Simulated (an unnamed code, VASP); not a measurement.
Cu in VASP and in the unnamed code

INCAR

```
SYSTEM = Cu
  PREC = Accurate
  ENCUT = 520
  EDIFF = 1E-6
  ISMEAR = -1
  SIGMA = 0.03
  LREAL = .FALSE.
  LASPH = .TRUE.
  NELM = 120
  ALGO = Normal
  ISIF = 2
  LWAVE = .FALSE.
  LCHARG = .FALSE.
  LDIPOL = .TRUE.
  IDIPOL = 3
  DIPOL = 0.5 0.5 0.500
  GGA = PS
  NBANDS = 48
  GGA_COMPAT = .FALSE.
  NELMDL = -8
```

Contents of KPOINTS:

```
Automatic mesh
0
G
  15 15 1
  0 0 0
```

File POSCAR:

```
Cu
1.0
    2.5195283580      0.0000000000      0.0000000000
    1.2597641790      2.1819755640      0.0000000000
    0.0000000000      0.0000000000     28.3431177410
Cu
7
Direct
    0.0000000000      0.0000000000      0.2822554693
    0.3333333333      0.3333333333      0.3548369796
    0.6666666667      0.6666666667      0.4274184898
    0.0000000000      0.0000000000      0.5000000000
    0.3333333333      0.3333333333      0.5725815102
    0.6666666667      0.6666666667      0.6451630204
    0.0000000000      0.0000000000      0.7177445307
```

Input for the unnamed code:

```yaml
crystal:
  lattice:
    - [2.519528358, 0.0, 0.0]
    - [1.259764179, 2.181975564, 0.0]
    - [0.0, 0.0, 28.343117741]
  atoms:
    - { symbol: Cu, position: [0.0, 0.0, 0.2822554693] }
    - { symbol: Cu, position: [0.3333333333, 0.3333333333, 0.3548369796] }
    - { symbol: Cu, position: [0.6666666667, 0.6666666667, 0.4274184898] }
    - { symbol: Cu, position: [0.0, 0.0, 0.5] }
    - { symbol: Cu, position: [0.3333333333, 0.3333333333, 0.5725815102] }
    - { symbol: Cu, position: [0.6666666667, 0.6666666667, 0.6451630204] }
    - { symbol: Cu, position: [0.0, 0.0, 0.7177445307] }
kpoints:
  mp_grid: { grid: [15, 15, 1] }
scf:
  occupations: { method: fermi_dirac, width: 0.03 }
hamiltonian:
  xc: pbesol
  pseudopotentials: { kind: paw, paw: { folder: soft_1 } }
output:
  forces: true
  stress: false
  populations: false
efield:
  axis: 3
  dipole_correction: true
```

Alike in both runs: task single point; functional PBEsol; k mesh 15 × 15 × 1; occupations fermi-dirac, width 0.03 eV; no spin polarisation.

|  | VASP | unnamed code |
| --- | --- | --- |
| version | VASP 6.6.1 | unnamed code |
| potentials or method | VASP PAW PBE potentials, release 64 (Cu) | plane-wave PAW, scalar-relativistic |
| plane-wave cutoff (eV) | 520 | 420 |
| valence electrons in the cell | 77 | 133 |

|  | VASP | unnamed code | unnamed code less VASP |
| --- | --- | --- | --- |
| rms of the force components (eV/Å) | 0.030 | 0.034 | +0.0045 |

VASP's potentials were made for PBE, not for PBEsol, and the unnamed code warns of the same on its side. Atom by atom the forces differ by 0.008 eV/Å (rms over components). The functional is the same, so the differences come from potentials, cutoffs and numerics. VASP's potentials hold 77 valence electrons a cell and the unnamed code's 133, so a difference there can come from the potentials and not from the codes.

Time and hardware:

|  | VASP | unnamed code |
| --- | --- | --- |
| wall time | not given | 50 s |
| run on | 1 core | 2 threads |
| processor | virtual AMD Turin | Intel Xeon at 2.6 GHz (Ice Lake) |
| launch command | `mpirun -np 1 vasp_std > vasp.out` | `dft run input.yaml --threads 2 --pin off --max-ram 4096MiB --backend cpu --events-out ev --progress --plain --runs-dir out` |

Each run was timed once on a shared host, so it is rough. A run may also have computed things that aren't shown. The unnamed code was a development build.
